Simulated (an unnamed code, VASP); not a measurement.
## Two plane-wave programs on AlN

The input INCAR:

```
PREC     = Accurate       # precision mode
ENCUT    = 520            # plane-wave cutoff, eV
EDIFF    = 1E-6           # SCF threshold, eV
ISMEAR   = -1             # smearing method
SIGMA    = 0.02           # smearing width, eV
LREAL    = F              # projectors in reciprocal space
LASPH    = T              # aspherical terms in the spheres
NELM     = 80             # most SCF steps
ALGO     = Normal         # electronic algorithm
ISIF     = 2              # what is computed and relaxed
LWAVE    = F              # write WAVECAR
LCHARG   = F              # write CHGCAR
LDIPOL   = T            
IDIPOL   = 3            
DIPOL    = 0.5 0.5 0.500
GGA      = PE             # functional
IBRION   = 2              # ionic algorithm
NSW      = 60             # ionic steps
EDIFFG   = -0.01          # ionic threshold
KPAR     = 4
```

File KPOINTS:

```
regular mesh
0
Gamma
  10 6 1
```

The input POSCAR:

```
AlN
1.0
    3.1301578475      0.0000000000      0.0000000000
    0.0000000000      5.0181096024      0.0000000000
    0.0000000000      0.0000000000     19.6144000000
Al N
4 4
Direct
    0.0000000000      0.0592403060      0.4078637389
    0.5000000000      0.5592403060      0.4539318697
    0.5000000000      0.0592403060      0.5460681303
    0.0000000000      0.5592403060      0.5921362611
    0.0000000000      0.4407596940      0.4078637389
    0.5000000000      0.9407596940      0.4539318697
    0.5000000000      0.4407596940      0.5460681303
    0.0000000000      0.9407596940      0.5921362611
```

Input for the unnamed code:

```yaml
crystal:
  lattice:
    - [3.1301578475, 0.0, 0.0]
    - [0.0, 5.0181096024, 0.0]
    - [0.0, 0.0, 19.6144]
  atoms:
    - { symbol: Al, position: [0.0, 0.059240306, 0.4078637389] }
    - { symbol: "N", position: [0.0, 0.440759694, 0.4078637389] }
    - { symbol: Al, position: [0.5, 0.559240306, 0.4539318697] }
    - { symbol: "N", position: [0.5, 0.940759694, 0.4539318697] }
    - { symbol: Al, position: [0.5, 0.059240306, 0.5460681303] }
    - { symbol: "N", position: [0.5, 0.440759694, 0.5460681303] }
    - { symbol: Al, position: [0.0, 0.559240306, 0.5921362611] }
    - { symbol: "N", position: [0.0, 0.940759694, 0.5921362611] }
kpoints:
  mp_grid: { grid: [10, 6, 1] }
scf:
  occupations: { method: fermi_dirac, width: 0.02 }
hamiltonian:
  xc: pbe
  pseudopotentials: { kind: paw }
output:
  forces: true
  stress: true
  eigenvalues: true
relax:
  f_tol: 0.01
  max_steps: 40
efield:
  axis: 3
  amplitude: 0
  dipole_correction: true
```

Alike in both runs: task relaxation of the atoms; functional PBE; k mesh 10 × 6 × 1; occupations fermi-dirac, width 0.02 eV; no spin polarisation.

|  | VASP | unnamed code |
| --- | --- | --- |
| version | VASP 6.6.1 | unnamed code |
| potentials or method | VASP PAW PBE potentials, release 64 (Al, N) | PAW with the unnamed code's default frozen-core files, scalar-relativistic |
| plane-wave cutoff (eV) | 520 | 420 |
| valence electrons in the cell | 32 | 32 |

|  | VASP | unnamed code | unnamed code less VASP |
| --- | --- | --- | --- |
| gap on the k mesh at the Fermi level, each at its own relaxed structure (eV) | 2.53 | 2.54 | +0.006 |

The unnamed code's warnings: stress scf threshold loose.

Cost of the runs:

- unnamed code: 36 s of wall time on 3 threads of an Intel Xeon Platinum 8488C (Sapphire Rapids), started by `dft run input.yaml --threads 3 --pin off --max-ram 8192MiB --backend cpu --events-out ev --progress --plain --runs-dir out`.

Each run was timed once on a shared host, so it is rough. The unnamed code's time covers its whole relaxation, of 7 steps. The unnamed code was a development build. These times show the scale of the cost.
